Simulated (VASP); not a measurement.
# YN (Fm-3m) in VASP: settings compared

YN is run at these levels: PBE, PBEsol; tasks: single point.

Program: VASP 6.6.1. These are calculated values, not measurements. Logs are shortened: lines on timing, memory, paths and dates and some standing lists are left out, and cuts for length are marked.

## 1. The cell of the first run

Symmetry: Fm-3m, No. 225, cubic system. Conventional cell: a = 4.877 Å, b = 4.877 Å, c = 4.877 Å, α = 90.00°, β = 90.00°, γ = 90.00°. Within 3.2 Å of Y (site symmetry m-3m) lie 6 N at 2.44 Å. N (site symmetry m-3m) has 6 Y at 2.44 Å within 3.2 Å.

## 2. Single point, PBE

Input file INCAR:

```
SYSTEM = YN
ALGO     = Normal         ! electronic algorithm
EDIFF    = 1E-6           ! SCF threshold, eV
ENCUT    = 600            ! plane-wave cutoff, eV
GGA      = PE             ! functional
GGA_COMPAT= .False.      
ISIF     = 2              ! what is computed and relaxed
ISMEAR   = 0              ! smearing method
LASPH    = .True.         ! aspherical terms in the spheres
LCHARG   = .False.        ! write CHGCAR
LREAL    = .False.        ! projectors in reciprocal space
LWAVE    = .False.        ! write WAVECAR
NBANDS   = 15             ! bands
NELM     = 120            ! most SCF steps
PREC     = Accurate       ! precision mode
SIGMA    = 0.028999999999999998 ! smearing width, eV
```

Input file KPOINTS:

```
k-points
0
Gamma
  9 9 9
  0 0 0
```

Input file POSCAR:

```
YN
1.0
    0.0000000000      2.4385000000      2.4385000000
    2.4385000000      0.0000000000      2.4385000000
    2.4385000000      2.4385000000      0.0000000000
Y N
1 1
Direct
    0.0000000000      0.0000000000      0.0000000000
    0.5000000000      0.5000000000      0.5000000000
```

Potentials or basis: VASP PAW PBE potentials, release 64 (Y_sv, N).

Command:

```console
$ cat potpaw_PBE.64/Y_sv/POTCAR potpaw_PBE.64/N/POTCAR > POTCAR
$ mpirun -np 1 vasp_std > vasp.out
```

OUTCAR:

```text
SYSTEM = YN
   EDIFF = 1E-6
   ENCUT = 600
   GGA = PE
   ISIF = 2
   ISMEAR = 0
   LASPH = .True.
   LREAL = .False.
   NELM = 120
   PREC = Accurate

 ion  position               nearest neighbor table
   1  0.000  0.000  0.000-   2 2.44   2 2.44   2 2.44   2 2.44   2 2.44   2 2.44
   2  0.500  0.500  0.500-   1 2.44   1 2.44   1 2.44   1 2.44   1 2.44   1 2.44

  LATTYP: Found a face centered cubic cell.
 ALAT       =     4.8770000000

  Lattice vectors:

 A1 = (   0.0000000000,   2.4385000000,   2.4385000000)
 A2 = (   2.4385000000,   0.0000000000,   2.4385000000)
 A3 = (   2.4385000000,   2.4385000000,   0.0000000000)

Analysis of symmetry for initial positions (statically):
=====================================================================
 Subroutine PRICEL returns:
 Original cell was already a primitive cell.

 Routine SETGRP: Setting up the symmetry group for a
 face centered cubic supercell.

 Subroutine GETGRP returns: Found 48 space group operations
 (whereof 48 operations were pure point group operations)
 out of a pool of 48 trial point group operations.

The static configuration has the point symmetry O_h .

Analysis of symmetry for dynamics (positions and initial velocities):
=====================================================================
 Subroutine PRICEL returns:
 Original cell was already a primitive cell.

 Routine SETGRP: Setting up the symmetry group for a
 face centered cubic supercell.

 Subroutine GETGRP returns: Found 48 space group operations
 (whereof 48 operations were pure point group operations)
 out of a pool of 48 trial point group operations.

The dynamic configuration has the point symmetry O_h .

 Subroutine INISYM returns: Found 48 space group operations
 (whereof 48 operations are pure point group operations),
 and found     1 'primitive' translations

----------------------------------------------------------------------------------------

                                     Primitive cell

  volume of cell :      29.0000

  direct lattice vectors                    reciprocal lattice vectors
     0.000000000  2.438500000  2.438500000    -0.205044084  0.205044084  0.205044084
     2.438500000  0.000000000  2.438500000     0.205044084 -0.205044084  0.205044084
     2.438500000  2.438500000  0.000000000     0.205044084  0.205044084 -0.205044084

  length of vectors
     3.448559772  3.448559772  3.448559772     0.355146772  0.355146772  0.355146772

  position of ions in fractional coordinates (direct lattice)
     0.000000000  0.000000000  0.000000000
     0.500000000  0.500000000  0.500000000

  ion indices of the primitive-cell ions
   primitive index   ion index
                 1           1
                 2           2

----------------------------------------------------------------------------------------

 KPOINTS: k-points

Automatic generation of k-mesh.
 Grid dimensions read from file:
 generate k-points for:    9    9    9

 Generating k-lattice:

  Cartesian coordinates                     Fractional coordinates (reciprocal lattice)
    -0.022782676  0.022782676  0.022782676     0.111111111  0.000000000  0.000000000
     0.022782676 -0.022782676  0.022782676     0.000000000  0.111111111  0.000000000
     0.022782676  0.022782676 -0.022782676     0.000000000  0.000000000  0.111111111

  Length of vectors
     0.039460752  0.039460752  0.039460752

  Shift w.r.t. Gamma in fractional coordinates (k-lattice)
     0.000000000  0.000000000  0.000000000

 Subroutine IBZKPT returns following result:
 ===========================================

 Found     35 irreducible k-points:

 Following reciprocal coordinates:
            Coordinates               Weight
  0.000000  0.000000  0.000000      1.000000
  0.111111  0.000000  0.000000      8.000000
  0.222222  0.000000  0.000000      8.000000
  0.333333  0.000000  0.000000      8.000000
  0.444444  0.000000  0.000000      8.000000
  0.111111  0.111111  0.000000      6.000000
[... 16 lines left out ...]
 -0.333333  0.333333  0.000000     12.000000
  0.444444  0.444444  0.000000      6.000000
 [... further k-points ...]
   k-points           NKPTS =     35   k-points in BZ     NKDIM =     35   number of bands    NBANDS=     15
   number of dos      NEDOS =    301   number of ions     NIONS =      2
   total plane-waves  NPLWV =  21952
   dimension x,y,z NGX =    28 NGY =   28 NGZ =   28
   dimension x,y,z NGXF=    56 NGYF=   56 NGZF=   56
   ions per type =               1   1
   NGX,Y,Z   is equivalent  to a cutoff of  13.50, 13.50, 13.50 a.u.
   NGXF,Y,Z  is equivalent  to a cutoff of  27.00, 27.00, 27.00 a.u.
 SYSTEM =  YN
   PREC   = accura    normal or accurate (medium, high low for compatibility)
   ISTART =      0    job   : 0-new  1-cont  2-samecut
   ICHARG =      2    charge: 1-file 2-atom 10-const
   ISPIN  =      1    spin polarized calculation?
   LNONCOLLINEAR =      F non collinear calculations
   LSORBIT =      F    spin-orbit coupling
   LASPH  =      T    aspherical Exc in radial PAW
   ENCUT  =  600.0 eV  44.10 Ry    6.64 a.u.   6.89  6.89  6.89*2*pi/ulx,y,z
   NELM   =    120;   NELMIN=  2; NELMDL= -5     # of ELM steps
   EDIFF  = 0.1E-05   stopping-criterion for ELM
   LREAL  =      F    real-space projection
   EDIFFG = 0.1E-04   stopping-criterion for IOM
   NSW    =      0    number of steps for IOM
   IBRION =     -1    ionic relax: 0-MD 1-quasi-New 2-CG
   NFREE  =      0    steps in history (QN), initial steepest desc. (CG)
   ISIF   =      2    stress and relaxation
   ISYM   =      2    0-nonsym 1-usesym 2-fastsym
   POTIM  = 0.5000    time-step for ionic-motion
   TEBEG  =    0.0;   TEEND  =   0.0 temperature during run
   PSTRESS=    0.0 pullay stress
   NELECT =      16.0000    total number of electrons
   NUPDOWN=      -1.0000    fix difference up-down
   EMIN   =  10.00;   EMAX   =-10.00  energy-range for DOS
   EFERMI =   0.00;   METHOD = LEGACY
   ISMEAR =     0;   SIGMA  =   0.03  broadening in eV -4-tet -1-fermi 0-gaus
   EFERMI_NEDOS =   21; number of points for ismear=-14 and -15
   IALGO  =     38    algorithm
   IMIX   =      4    mixing-type and parameters
     AMIX     =   0.40;   BMIX     =  1.00
     AMIX_MAG =   1.60;   BMIX_MAG =  1.00
  volume/ion in A,a.u.               =      14.50        97.85
  Fermi-wavevector in a.u.,A,eV,Ry     =   1.342710  2.537353 24.529520  1.802869
  Thomas-Fermi vector in A             =   2.470842
   LORBIT       =      0    0 simple, 1 ext, 2 COOP (PROOUT), +10 PAW based schemes
   GGA     = PE    functional components
   LHFCALC =     F    Hartree Fock is set to
   AEXX    =    0.0000 exact exchange contribution
   IVDW    =     0    specifies the selected vdW correction
   LEPSILON=     F    determine dielectric tensor
   LRPA    =     F    only Hartree local field effects (RPA)
 non-spin polarized calculation
 Gauss-broadening in eV      SIGMA  =   0.03
  energy-cutoff  :      600.00
  volume of cell :       29.00
 maximum number of plane-waves:       981
   NGX = 13   NGY = 13   NGZ = 13

 number of electron      16.0000002 magnetization

 Free energy of the ion-electron system (eV)
  ---------------------------------------------------
  ext. energy  EPLUGINS =         0.00000000
  ---------------------------------------------------
  free energy    TOTEN  =       -18.22537160 eV

  energy without entropy =      -18.22537160  energy(sigma->0) =      -18.22537160

 E-fermi :   4.3145     XC(G=0): -11.2819

 val. band max:        4.1987592170   @ k =   0.0000   0.0000   0.0000
 cond. band min:       4.4338231742   @ k =   0.4444   0.4444   0.0000
 fundamental gap:      0.2350639572
 Fermi energy:         4.3145311892

 k-point     1 :       0.0000    0.0000    0.0000
  band No.  band energies     occupation
      1     -36.6028      2.00000
      2     -16.2397      2.00000
      3     -16.2397      2.00000
      4     -16.2397      2.00000
      5      -8.7350      2.00000
      6       4.1988      2.00000
      7       4.1988      2.00000
      8       4.1988      2.00000
      9       7.3496      0.00000
     10       7.3496      0.00000
     11       7.3496      0.00000
     12       8.4186      0.00000
     13       9.3469      0.00000
     14       9.3469      0.00000
     15      15.0554      0.00000

 k-point     2 :       0.1111    0.0000    0.0000
  band No.  band energies     occupation
      1     -36.5885      2.00000
      2     -16.3952      2.00000
      3     -16.2499      2.00000
      4     -16.2499      2.00000
      5      -8.5175      2.00000
      6       3.4497      2.00000
      7       3.7864      2.00000
      8       3.7864      2.00000
      9       7.4420      0.00000
     10       7.6519      0.00000
     11       7.6519      0.00000
     12       9.1166      0.00000
     13       9.9676      0.00000
     14       9.9676      0.00000
     15      15.8516      0.00000

 k-point     3 :       0.2222    0.0000    0.0000
  band No.  band energies     occupation
      1     -36.5522      2.00000
      2     -16.7599      2.00000
      3     -16.2754      2.00000
      4     -16.2754      2.00000
      5      -7.9838      2.00000
      6       2.0889      2.00000
      7       3.0052      2.00000
      8       3.0052      2.00000
      9       7.7435      0.00000
     10       8.4439      0.00000
     11       8.4439      0.00000
     12      10.4884      0.00000
     13      11.3929      0.00000
     14      11.3929      0.00000
     15      17.6035      0.00000
[... 343 lines left out ...]
 k-point    23 :      -0.3333    0.3333    0.0000
  band No.  band energies     occupation
      1     -36.4498      2.00000
      2     -16.9900      2.00000
      3     -16.8600      2.00000
      4     -16.4318      2.00000
      5      -7.5949      2.00000
      6       1.4273      2.00000
      7       2.5025      2.00000
      8       2.5995      2.00000
      9       7.8209      0.00000
     10       9.8193      0.00000
     11      10.7073      0.00000
     12      11.8349      0.00000
     13      13.8133      0.00000
     14      16.4521      0.00000
     15      17.3095      0.00000

 k-point    24 :       0.4444    0.4444    0.0000
  band No.  band energies     occupation
      1     -36.4455      2.00000
      2     -17.0917      2.00000
      3     -16.5629      2.00000
      4     -16.5629      2.00000
      5      -8.2571      2.00000
      6       2.5521      2.00000
      7       3.7980      2.00000
      8       3.7980      2.00000
      9       4.4338      0.00000
     10      11.0272      0.00000
     11      11.3807      0.00000
     12      12.0816      0.00000
     13      12.0816      0.00000
     14      14.4746      0.00000
     15      16.1231      0.00000

 [... further k-points ...]
[... 5 lines left out ...]
  --------------------------------------------------------------------------------------
  -------------------------------------------------------------------------------------
  Total        0.4895237      0.4895237      0.4895237     -0.0000000      0.0000000      0.0000000
  in kB       27.0449384     27.0449384     27.0449384     -0.0000000      0.0000000      0.0000000
  external PRESSURE =      27.0449384 kB  Pullay stress =       0.0000000 kB

 VOLUME and BASIS-vectors are now :
 -----------------------------------------------------------------------------
  energy-cutoff  :      600.00
  volume of cell :       29.00
      direct lattice vectors                 reciprocal lattice vectors
     0.000000000  2.438500000  2.438500000    -0.205044084  0.205044084  0.205044084
     2.438500000  0.000000000  2.438500000     0.205044084 -0.205044084  0.205044084
     2.438500000  2.438500000  0.000000000     0.205044084  0.205044084 -0.205044084

 POSITION                                       TOTAL-FORCE (eV/Angst)
 -----------------------------------------------------------------------------------
      0.00000      0.00000      0.00000         0.000000     -0.000000     -0.000000
      2.43850      2.43850      2.43850        -0.000000      0.000000      0.000000
 -----------------------------------------------------------------------------------
    total drift:                                0.000000      0.000000      0.000000

  FREE ENERGIE OF THE ION-ELECTRON SYSTEM (eV)
  ---------------------------------------------------
  free  energy   TOTEN  =       -18.2253715998 eV

  energy  without entropy=      -18.2253715998  energy(sigma->0) =      -18.22537160
```

Wall time 28 s (1 thread of AMD EPYC 7R13 (Zen 3), shared host); peak memory 0.15 GiB.

Results:

```
Free energy            : -18.2254 eV
Pressure               : 2.7 GPa
Band gap on the k mesh : 0.23 eV (least direct gap 0.64 eV)
```

Caveat: an odd mesh through Γ misses points on the zone boundary, where band edges can lie.

## 3. Single point, PBE

Input file INCAR:

```
SYSTEM = YN
PREC = Accurate
ENCUT = 600
EDIFF = 1E-6
ISMEAR = 0
SIGMA = 0.03
LREAL = .False.
LASPH = .True.
NELM = 120
ALGO = Normal
ISIF = 2
LWAVE = .False.
LCHARG = .False.
GGA = PE
NBANDS = 15
GGA_COMPAT = .False.
```

Input file KPOINTS:

```
Automatic mesh
0
Gamma
  9 9 9
  0 0 0
```

POSCAR is that of step 2.

Potentials or basis: VASP PAW PBE potentials, release 64 (Y_sv, N).

Command:

```console
$ cat potpaw_PBE.64/Y_sv/POTCAR potpaw_PBE.64/N/POTCAR > POTCAR
$ mpirun -np 1 vasp_std > vasp.out
```

OUTCAR:

```text
SYSTEM = YN
   PREC = Accurate
   ENCUT = 600
   EDIFF = 1E-6
   ISMEAR = 0
   LREAL = .False.
   LASPH = .True.
   NELM = 120
   ISIF = 2
   GGA = PE

 ion  position               nearest neighbor table
   1  0.000  0.000  0.000-   2 2.44   2 2.44   2 2.44   2 2.44   2 2.44   2 2.44
   2  0.500  0.500  0.500-   1 2.44   1 2.44   1 2.44   1 2.44   1 2.44   1 2.44

  LATTYP: Found a face centered cubic cell.
 ALAT       =     4.8770000000

  Lattice vectors:

 A1 = (   0.0000000000,   2.4385000000,   2.4385000000)
 A2 = (   2.4385000000,   0.0000000000,   2.4385000000)
 A3 = (   2.4385000000,   2.4385000000,   0.0000000000)

Analysis of symmetry for initial positions (statically):
=====================================================================
 Subroutine PRICEL returns:
 Original cell was already a primitive cell.

 Routine SETGRP: Setting up the symmetry group for a
 face centered cubic supercell.

 Subroutine GETGRP returns: Found 48 space group operations
 (whereof 48 operations were pure point group operations)
 out of a pool of 48 trial point group operations.

The static configuration has the point symmetry O_h .

Analysis of symmetry for dynamics (positions and initial velocities):
=====================================================================
 Subroutine PRICEL returns:
 Original cell was already a primitive cell.

 Routine SETGRP: Setting up the symmetry group for a
 face centered cubic supercell.

 Subroutine GETGRP returns: Found 48 space group operations
 (whereof 48 operations were pure point group operations)
 out of a pool of 48 trial point group operations.

The dynamic configuration has the point symmetry O_h .

 Subroutine INISYM returns: Found 48 space group operations
 (whereof 48 operations are pure point group operations),
 and found     1 'primitive' translations

----------------------------------------------------------------------------------------

[... 116 lines left out ...]
   LORBIT       =      0    0 simple, 1 ext, 2 COOP (PROOUT), +10 PAW based schemes
   GGA     = PE    functional components
   LHFCALC =     F    Hartree Fock is set to
   AEXX    =    0.0000 exact exchange contribution
   IVDW    =     0    specifies the selected vdW correction
   LEPSILON=     F    determine dielectric tensor
   LRPA    =     F    only Hartree local field effects (RPA)
 non-spin polarized calculation
 Gauss-broadening in eV      SIGMA  =   0.03
  energy-cutoff  :      600.00
  volume of cell :       29.00
 maximum number of plane-waves:       981
   NGX = 13   NGY = 13   NGZ = 13

 number of electron      16.0000002 magnetization

 Free energy of the ion-electron system (eV)
  ---------------------------------------------------
  ext. energy  EPLUGINS =         0.00000000
  ---------------------------------------------------
  free energy    TOTEN  =       -18.22537160 eV

  energy without entropy =      -18.22537160  energy(sigma->0) =      -18.22537160

 E-fermi :   4.3145     XC(G=0): -11.2819

 val. band max:        4.1987591741   @ k =   0.0000   0.0000   0.0000
 cond. band min:       4.4338230443   @ k =   0.4444   0.4444   0.0000
 fundamental gap:      0.2350638702
 Fermi energy:         4.3145307231

 k-point     1 :       0.0000    0.0000    0.0000
  band No.  band energies     occupation
      1     -36.6028      2.00000
      2     -16.2397      2.00000
      3     -16.2397      2.00000
      4     -16.2397      2.00000
      5      -8.7350      2.00000
      6       4.1988      2.00000
      7       4.1988      2.00000
      8       4.1988      2.00000
      9       7.3496      0.00000
     10       7.3496      0.00000
     11       7.3496      0.00000
     12       8.4186      0.00000
     13       9.3469      0.00000
     14       9.3469      0.00000
[... 401 lines left out ...]
      2     -17.0917      2.00000
      3     -16.5629      2.00000
      4     -16.5629      2.00000
      5      -8.2571      2.00000
      6       2.5521      2.00000
      7       3.7980      2.00000
      8       3.7980      2.00000
      9       4.4338      0.00000
     10      11.0272      0.00000
     11      11.3807      0.00000
     12      12.0816      0.00000
     13      12.0816      0.00000
     14      14.4746      0.00000
     15      16.1231      0.00000

 [... further k-points ...]
[... 5 lines left out ...]
  --------------------------------------------------------------------------------------
  -------------------------------------------------------------------------------------
  Total        0.4895281      0.4895281      0.4895281     -0.0000000     -0.0000000      0.0000000
  in kB       27.0451845     27.0451845     27.0451845     -0.0000000     -0.0000000      0.0000000
  external PRESSURE =      27.0451845 kB  Pullay stress =       0.0000000 kB

 VOLUME and BASIS-vectors are now :
 -----------------------------------------------------------------------------
  energy-cutoff  :      600.00
  volume of cell :       29.00
      direct lattice vectors                 reciprocal lattice vectors
     0.000000000  2.438500000  2.438500000    -0.205044084  0.205044084  0.205044084
     2.438500000  0.000000000  2.438500000     0.205044084 -0.205044084  0.205044084
     2.438500000  2.438500000  0.000000000     0.205044084  0.205044084 -0.205044084

 POSITION                                       TOTAL-FORCE (eV/Angst)
 -----------------------------------------------------------------------------------
      0.00000      0.00000      0.00000         0.000000      0.000000     -0.000000
      2.43850      2.43850      2.43850         0.000000     -0.000000      0.000000
 -----------------------------------------------------------------------------------
    total drift:                                0.000000      0.000000      0.000000

  FREE ENERGIE OF THE ION-ELECTRON SYSTEM (eV)
  ---------------------------------------------------
  free  energy   TOTEN  =       -18.2253716003 eV

  energy  without entropy=      -18.2253716003  energy(sigma->0) =      -18.22537160
```

Run time: 26 s. Hardware: 1 thread of AMD EPYC 7R13 (Zen 3), shared host; peak memory 0.14 GiB.

What came out:

- Free energy: -18.2254 eV
- Pressure: 2.7 GPa
- Band gap on the k mesh: 0.23 eV (least direct gap 0.64 eV)

Caveat: an odd mesh through Γ misses points on the zone boundary, where band edges can lie.

[end of part 1 of 3]
